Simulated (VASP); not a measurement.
# Ti14PtN16 (a cell with a defect) in VASP: a series of runs, part 2 of 2

VASP 6.6.1. Earlier steps stand in the parts before.

### 3 Single point, PBEsol

Input file INCAR:

```
SYSTEM = Ti14PtN16
ALGO     = Normal         ! electronic algorithm
EDIFF    = 1E-6           ! SCF threshold, eV
ENCUT    = 520            ! plane-wave cutoff, eV
GGA      = PS             ! functional
GGA_COMPAT= .FALSE.      
ISIF     = 2              ! what is computed and relaxed
ISMEAR   = 1              ! smearing method
LASPH    = .TRUE.         ! aspherical terms in the spheres
LCHARG   = .FALSE.        ! write CHGCAR
LREAL    = Auto         
LWAVE    = .FALSE.        ! write WAVECAR
NBANDS   = 150            ! bands
NELM     = 120            ! most SCF steps
PREC     = Accurate       ! precision mode
SIGMA    = 0.1            ! smearing width, eV
```

Input file KPOINTS:

```
k-points
0
G
  3 3 3
  0 0 0
```

Input file POSCAR:

```
Ti14PtN16
1.0
   -4.2467410700      4.2467410700      4.2467410700
    4.2467410700     -4.2467410700      4.2467410700
    4.2467410700      4.2467410700     -4.2467410700
Pt Ti N
1 14 16
Direct
    0.0701683400      0.1396623100      0.0701944800
   -0.0056936200      0.2486069600      0.7508787900
    0.0043651500      0.5016470300      0.4981036800
    0.0050675800      0.7417838600      0.2471886300
    0.2374955300     -0.0142486200      0.7491201400
    0.2550353700      0.2485393800      0.4985030600
    0.2472395100      0.7418170100      0.0051329700
    0.4915229000     -0.0176752800      0.4916058300
    0.4985046500      0.2486238500      0.2551494600
    0.4980764200      0.5015984600      0.0043406700
    0.4953639800      0.7417357900      0.7374982200
    0.7490199200     -0.0142969900      0.2374289700
    0.7508512600      0.2485831100     -0.0056630900
    0.7573410600      0.5138781200      0.7573425700
    0.7375013000      0.7418248500      0.4953687900
   -0.0025961000     -0.0059741900      0.4974477800
   -0.0238690300      0.2520819400      0.2768322400
   -0.0093223600      0.4953361400     -0.0093120200
   -0.0060602700      0.7318199700      0.7387172900
    0.2538934600     -0.0141120600      0.2539200900
    0.2767999300      0.2521008200     -0.0238397600
    0.2479748400      0.4951470500      0.7480111500
    0.2486445500      0.7524875800      0.5046201300
    0.4973834000     -0.0059915000     -0.0025792300
    0.5007735100      0.2449988200      0.7450018800
    0.5054442700      0.4953280300      0.5054408400
    0.5046071900      0.7524723900      0.2486868600
    0.7327638600     -0.0141246600      0.7327851900
    0.7449986200      0.2449983800      0.5008025500
    0.7479607500      0.4951432500      0.2479829000
    0.7387051500      0.7318304600     -0.0060795000
```

Potentials or basis: VASP PAW PBE potentials, release 64 (Pt, Ti_sv, N).

On the command line:

```
$ cat potpaw_PBE.64/Pt/POTCAR potpaw_PBE.64/Ti_sv/POTCAR potpaw_PBE.64/N/POTCAR > POTCAR
$ mpirun -np 1 vasp_std > vasp.out
```

OUTCAR:

```text
SYSTEM = Ti14PtN16
   EDIFF = 1E-6
   ENCUT = 520
   GGA = PS
   ISIF = 2
   ISMEAR = 1
   LASPH = .TRUE.
   LREAL = Auto
   NELM = 120
   PREC = Accurate

 ion  position               nearest neighbor table
   1  0.070  0.140  0.070-  21 1.93  17 1.93  28 2.40  20 2.40  13 2.67   2 2.67   6 2.67   9 2.67
                            12 3.08   5 3.08
   2  0.994  0.249  0.751-  18 2.08  29 2.11  22 2.14  28 2.15  21 2.17  16 2.17   1 2.67
   3  0.004  0.502  0.498-  17 1.89  19 2.05  23 2.08  22 2.12  30 2.12  29 2.20   5 2.91
   4  0.005  0.742  0.247-  20 2.07  18 2.08  23 2.08  30 2.14  31 2.17  16 2.17   7 2.91
   5  0.237  0.986  0.749-  21 1.96  19 2.07  23 2.08  24 2.12  16 2.13  25 2.24   3 2.91   1 3.08
[... 14 lines left out ...]
  18  0.991  0.495  0.991-  14 2.06   4 2.08   7 2.08   2 2.08  13 2.08
  19  0.994  0.732  0.739-  14 2.02   3 2.05   5 2.07   7 2.17  15 2.17
  20  0.254  0.986  0.254-   8 2.03   4 2.07   7 2.07   6 2.15   9 2.15   1 2.40
  21  0.277  0.252  0.976-  10 1.89   1 1.93   5 1.96   9 2.17   2 2.17
  22  0.248  0.495  0.748-  10 2.12   3 2.12   2 2.14   6 2.14  11 2.14   7 2.14
  23  0.249  0.752  0.505-   8 2.07   3 2.08   5 2.08   4 2.08  11 2.09
  24  0.497  0.994  0.997-   5 2.12  12 2.12   7 2.17  11 2.17  13 2.17   9 2.17
  25  0.501  0.245  0.745-   6 2.11  13 2.11   8 2.15  14 2.18  10 2.20   5 2.24
  26  0.505  0.495  0.505-  14 2.06  11 2.08  15 2.08   9 2.08   6 2.08
  27  0.505  0.752  0.249-   8 2.07  10 2.08  12 2.08  15 2.08   7 2.08
  28  0.733  0.986  0.733-   8 2.03  15 2.07  11 2.07  13 2.15   2 2.15   1 2.40
  29  0.745  0.245  0.501-   9 2.11   2 2.11   8 2.15  14 2.18   3 2.20  12 2.24
  30  0.748  0.495  0.248-  10 2.12   3 2.12  13 2.14   9 2.14  15 2.14   4 2.14
  31  0.739  0.732  0.994-  14 2.02  10 2.05  12 2.07  11 2.17   4 2.17

  LATTYP: Found a body centered cubic cell.
 ALAT       =     8.4934821400

  Lattice vectors:

 A1 = (  -4.2467410700,   4.2467410700,   4.2467410700)
 A2 = (   4.2467410700,  -4.2467410700,   4.2467410700)
 A3 = (   4.2467410700,   4.2467410700,  -4.2467410700)

Analysis of symmetry for initial positions (statically):
=====================================================================
[... 198 lines left out ...]
   AEXX    =    0.0000 exact exchange contribution
   IVDW    =     0    specifies the selected vdW correction
   LEPSILON=     F    determine dielectric tensor
   LRPA    =     F    only Hartree local field effects (RPA)
 non-spin polarized calculation
 Methfessel and Paxton  Order N= 1 SIGMA  =   0.10
  energy-cutoff  :      520.00
  volume of cell :      306.36
 maximum number of plane-waves:      8250
   NGX = 27   NGY = 27   NGZ = 27

 number of electron     257.9999996 magnetization

 Free energy of the ion-electron system (eV)
  ---------------------------------------------------
  ext. energy  EPLUGINS =         0.00000000
  ---------------------------------------------------
  free energy    TOTEN  =      -311.74000109 eV

  energy without entropy =     -311.73351225  energy(sigma->0) =     -311.73783814

 E-fermi :  10.3708     XC(G=0): -12.9569

 val. band max:       10.3653704370   @ k =   0.0000   0.3333   0.3333
 cond. band min:      10.3778306606   @ k =   0.3333   0.0000   0.0000
 fundamental gap:      0.0124602236
 Fermi energy:        10.3707560987

 k-point     1 :       0.0000    0.0000    0.0000
  band No.  band energies     occupation
      1     -47.3157      2.00000
      2     -47.2948      2.00000
      3     -47.2854      2.00000
      4     -47.2750      2.00000
      5     -47.1468      2.00000
      6     -47.1000      2.00000
[... 2005 lines left out ...]
    140      11.7025     -0.00000
    141      11.7096     -0.00000
 [bands above 141 left out]

------------------------ aborting loop because EDIFF is reached ----------------------------------------

  FORCE on cell =-STRESS in cart. coord.  units (eV):
  Direction    XX          YY          ZZ          XY          YZ          ZX
  --------------------------------------------------------------------------------------
  -------------------------------------------------------------------------------------
  Total       -4.0885186     -8.1935219     -4.0827475     -0.0040778     -0.0051126      0.0743328
  in kB      -21.3820442    -42.8502998    -21.3518625     -0.0213261     -0.0267376      0.3887442
  external PRESSURE =     -28.5280688 kB  Pullay stress =       0.0000000 kB

 VOLUME and BASIS-vectors are now :
 -----------------------------------------------------------------------------
  energy-cutoff  :      520.00
  volume of cell :      306.36
      direct lattice vectors                 reciprocal lattice vectors
    -4.246741070  4.246741070  4.246741070     0.000000000  0.117737341  0.117737341
     4.246741070 -4.246741070  4.246741070     0.117737341  0.000000000  0.117737341
     4.246741070  4.246741070 -4.246741070     0.117737341  0.117737341  0.000000000

 POSITION                                       TOTAL-FORCE (eV/Angst)
 -----------------------------------------------------------------------------------
      0.59322      0.00297      0.59300         0.023829      0.000180      0.024415
      0.02200      6.35558      2.08954        -0.002929      0.000318      0.006632
      4.22714      0.00349      0.03359         0.018654      0.001322     -0.027992
      4.17839     -2.07890      2.12194         0.001961      0.001307     -0.010333
      6.35897      0.00367      2.01349        -0.009285     -0.005577     -0.014003
      2.08943      2.14460      0.02154         0.007269     -0.004708     -0.000576
[... 23 lines left out ...]
     -0.02053      2.12677      4.22602        -0.001681      0.000138     -0.000780
      4.19173      4.25012      2.02406         0.001308     -0.000702     -0.035273
 -----------------------------------------------------------------------------------
    total drift:                                0.027579      0.022021      0.027693

  FREE ENERGIE OF THE ION-ELECTRON SYSTEM (eV)
  ---------------------------------------------------
  free  energy   TOTEN  =      -311.7400010909 eV

  energy  without entropy=     -311.7335122499  energy(sigma->0) =     -311.73783814
```

stdout:

```text
POSCAR found type information on POSCAR PtTiN
 POSCAR found :  3 types and      31 ions
 scaLAPACK will be used
 -----------------------------------------------------------------------------
|                                                                             |
|                                                                             |
|     You enforced a specific xc type in the INCAR file but a different       |
|     I HOPE YOU KNOW WHAT YOU ARE DOING!                                     |
|                                                                             |
 -----------------------------------------------------------------------------

 LDA part: xc-table for (Slater+PW92), standard interpolation
 POSCAR, INCAR and KPOINTS ok, starting setup
 FFT: planning ... GRIDC
 FFT: planning ... GRID_SOFT
 FFT: planning ... GRID
 WAVECAR not read
 entering main loop
```

It took 65 min on 1 thread of Intel Xeon 8259CL, shared host; peak memory 0.69 GiB.

What came out:

```
Free energy            : -311.7400 eV
Pressure               : -2.9 GPa
Largest force          : 0.113 eV/Å
Band gap on the k mesh : zero (bands 129 and 130 overlap by 0.18 eV)
```

Forces in eV/Å, atoms in the order of the input:
```
Pt   0.024  0.000  0.024
Ti  -0.003  0.000  0.007
Ti   0.019  0.001 -0.028
Ti   0.002  0.001 -0.010
Ti  -0.009 -0.006 -0.014
Ti   0.007 -0.005 -0.001
Ti  -0.011  0.006  0.002
Ti   0.004  0.015  0.005
Ti  -0.003 -0.005  0.008
Ti  -0.028  0.002  0.018
Ti   0.007  0.005 -0.004
Ti  -0.010 -0.005 -0.007
Ti   0.006  0.002 -0.005
Ti   0.003 -0.003  0.005
Ti  -0.007  0.004  0.001
N   -0.006 -0.002 -0.005
N   -0.105 -0.003  0.039
N   -0.005 -0.067 -0.006
N   -0.033 -0.002  0.000
N    0.019 -0.028  0.019
N    0.039 -0.002 -0.105
N   -0.002 -0.002 -0.001
N    0.068  0.001  0.006
N   -0.005  0.000 -0.004
N    0.009  0.001  0.000
N   -0.004  0.066 -0.006
N    0.007 -0.001  0.069
N    0.020  0.027  0.020
N    0.002 -0.001  0.008
N   -0.002  0.000 -0.001
N    0.001 -0.001 -0.035
```

Caveat: the PAW data sets were made with another functional, which shifts forces and pressure a little; spin-orbit coupling is left out, which moves the levels of the heavy elements.
